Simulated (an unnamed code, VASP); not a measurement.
# Two plane-wave programs on ZrC4

INCAR

```
ALGO     = Normal         # electronic algorithm
EDIFF    = 1E-6           # SCF threshold, eV
EDIFFG   = -0.04          # ionic threshold
ENCUT    = 600            # plane-wave cutoff, eV
GGA      = PE             # functional
IBRION   = 2              # ionic algorithm
ISIF     = 3              # what is computed and relaxed
ISMEAR   = 0              # smearing method
LASPH    = T              # aspherical terms in the spheres
LCHARG   = F              # write CHGCAR
LREAL    = F              # projectors in reciprocal space
LWAVE    = F              # write WAVECAR
NELM     = 100            # most SCF steps
NSW      = 90             # ionic steps
PREC     = Accurate       # precision mode
SIGMA    = 0.1            # smearing width, eV
```

File KPOINTS:

```
k-points
0
Gamma
  6 6 4
```

File POSCAR:

```
ZrC4
1.0
    3.5923909800      0.0000000000      0.0000000000
   -1.7961954900      3.1111018500      0.0000000000
    0.0000000000      0.0000000000      7.3145839400
Zr C
1 4
Direct
    0.0000000000      0.0000000000      0.5000000000
    0.3333333300      0.6666666700      0.6737985200
    0.3333333300      0.6666666700      0.3262014800
    0.6666666700      0.3333333300      0.3262014800
    0.6666666700      0.3333333300      0.6737985200
```

Input for the unnamed code:

```yaml
crystal:
  lattice:
    - [3.59239098, 0.0, 0.0]
    - [-1.79619549, 3.11110185, 0.0]
    - [0.0, 0.0, 7.31458394]
  atoms:
    - { symbol: Zr, position: [0.0, 0.0, 0.5] }
    - { symbol: C, position: [0.33333333, 0.66666667, 0.67379852] }
    - { symbol: C, position: [0.33333333, 0.66666667, 0.32620148] }
    - { symbol: C, position: [0.66666667, 0.33333333, 0.32620148] }
    - { symbol: C, position: [0.66666667, 0.33333333, 0.67379852] }
basis:
  ecutwfc: 420
kpoints:
  mp_grid: { grid: [6, 6, 4] }
hamiltonian:
  xc: pbe
scf:
  occupations: { method: gaussian, width: 0.1 }
  lower_state_search: "off"
output:
  forces: true
  stress: true
  eigenvalues: true
relax:
  adjacent_minimum: "off"
  f_tol: 0.04
  max_steps: 70
  cell: { stress_tol: 0.4 }
```

Alike in both runs: task relaxation of cell and atoms; functional PBE; k mesh 6 × 6 × 4; occupations gaussian, width 0.1 eV; no spin polarisation.

|  | VASP | unnamed code |
| --- | --- | --- |
| version | VASP 6.6.1 | unnamed code |
| potentials or method | VASP PAW PBE potentials, release 64 (Zr_sv, C), cutoff 600 eV | scalar-relativistic, plane waves, PAW |
| valence electrons in the cell | 28 | 28 |

The unnamed code gave:

| Item | Value |
| --- | --- |
| gap on the k mesh at the Fermi level, each at its own relaxed structure (eV) | none |
| relaxed volume (Å³/atom) | 9.43 |
| relaxed cell length with the largest relative difference (Å) | 7.727 |

Task: Estimate VASP's values.

Result: gap on the k mesh at the Fermi level, each at its own relaxed structure (eV): none; relaxed volume (Å³/atom): 9.33; relaxed cell length with the largest relative difference (Å): 7.654.

A gap of «none» marks a metal or a gap that the smearing closes.

Noted on VASP's run: the volume moved by over 15 %.

How long it took:

|  | unnamed code | VASP |
| --- | --- | --- |
| wall time | 27 s | not given |
| run on | 1 thread | 1 core |
| processor | Arm Neoverse V2 | Intel Xeon Platinum 8259CL (Skylake/Cascade Lake) |
| launch command | `dft run input.yaml --threads 1 --pin off --max-ram 2048MiB --backend cpu --events-out ev --progress --plain --runs-dir out` | `mpirun -np 1 vasp_std > vasp.out` |

Each time is that of a single run on a host shared with other jobs, which can slow it. The unnamed code's time covers its whole relaxation, of 13 steps. The unnamed code was a development build.
